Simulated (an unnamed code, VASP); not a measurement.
## Two plane-wave programs on CdS

Contents of INCAR:

```
SYSTEM = CdS
PREC = Accurate ; ENCUT = 500
EDIFF = 1E-6 ; ISMEAR = 0
SIGMA = 0.02 ; LREAL = .FALSE.
LASPH = .TRUE. ; NELM = 120
ALGO = Normal ; ISIF = 2
LWAVE = .FALSE. ; LCHARG = .FALSE.
GGA = PE ; IVDW = 12
NBANDS = 16 ; GGA_COMPAT = .FALSE.
```

File KPOINTS:

```
regular mesh
0
G
  8 8 8
  0 0 0
```

Contents of POSCAR:

```
CdS
1.0
    0.0000000000      2.9264805383      2.9264805383
    2.9264805383      0.0000000000      2.9264805383
    2.9264805383      2.9264805383      0.0000000000
Cd S
1 1
Direct
    0.0000000000      0.0000000000      0.0000000000
    0.2500000000      0.2500000000      0.2500000000
```

Input for the unnamed code:

```yaml
crystal:
  lattice:
    - [0.0, 2.9264805383, 2.9264805383]
    - [2.9264805383, 0.0, 2.9264805383]
    - [2.9264805383, 2.9264805383, 0.0]
  atoms:
    - { symbol: Cd, position: [0.0, 0.0, 0.0] }
    - { symbol: S, position: [0.25, 0.25, 0.25] }
basis:
  ecutwfc: 420
kpoints:
  mp_grid: { grid: [8, 8, 8] }
  band_path:
    path:
      - [[0.0, 0.0, 0.0], [-0.5, -0.5, 0.0], [-0.375, -0.375, 0.25]]
      - [[-0.375, 0.0, 0.375], [0.0, 0.0, 0.0], [0.0, 0.0, 0.5], [-0.5, -0.25, 0.25], [-0.5, -0.5, 0.0]]
    npoints: 10
hamiltonian:
  xc: pbe
  dispersion: d3bj
  pseudopotentials: { kind: paw, paw: { folder: soft_1 } }
scf:
  occupations: { method: gaussian, width: 0.02 }
  n_extra_bands: 7
output:
  forces: true
  stress: true
  eigenvalues: true
  write_density: true
  write_potential: true
  elf: true
  volumetric_format: npy
```

Alike in both runs: task single point; functional PBE; dispersion D3(BJ); k mesh 8 × 8 × 8; occupations gaussian, width 0.02 eV; no spin polarisation.

```csv
,VASP,unnamed code
version,VASP 6.6.1,unnamed code
potentials or method,"VASP PAW PBE potentials, release 64 (Cd, S)","scalar-relativistic, plane waves, PAW"
plane-wave cutoff (eV),500,420
valence electrons in the cell,18,26
```

VASP gave:

| Item | Value |
| --- | --- |
| gap on the k mesh at the Fermi level (eV) | 1.13 |
| least direct gap on the mesh (eV) | 1.13 |
| pressure (GPa) | 0.3 |

Problem. Estimate the unnamed code's values.

Solution. gap on the k mesh at the Fermi level (eV): 1.12; least direct gap on the mesh (eV): 1.12; pressure (GPa): 0.0.

VASP's potentials hold 18 valence electrons a cell and the unnamed code's 26, so a difference there can come from the potentials and not from the codes.

How long it took:

- unnamed code: 0.83 s of wall time on 4 threads of an Intel Xeon 6975P-C (Granite Rapids), started by `dft run input.yaml --threads 4 --pin off --max-ram 10240MiB --backend cpu --events-out ev --progress --plain --runs-dir out`.

Each run was timed once on a host shared with other jobs, which can slow it. A time includes anything else that the run computed. The unnamed code was a development build.
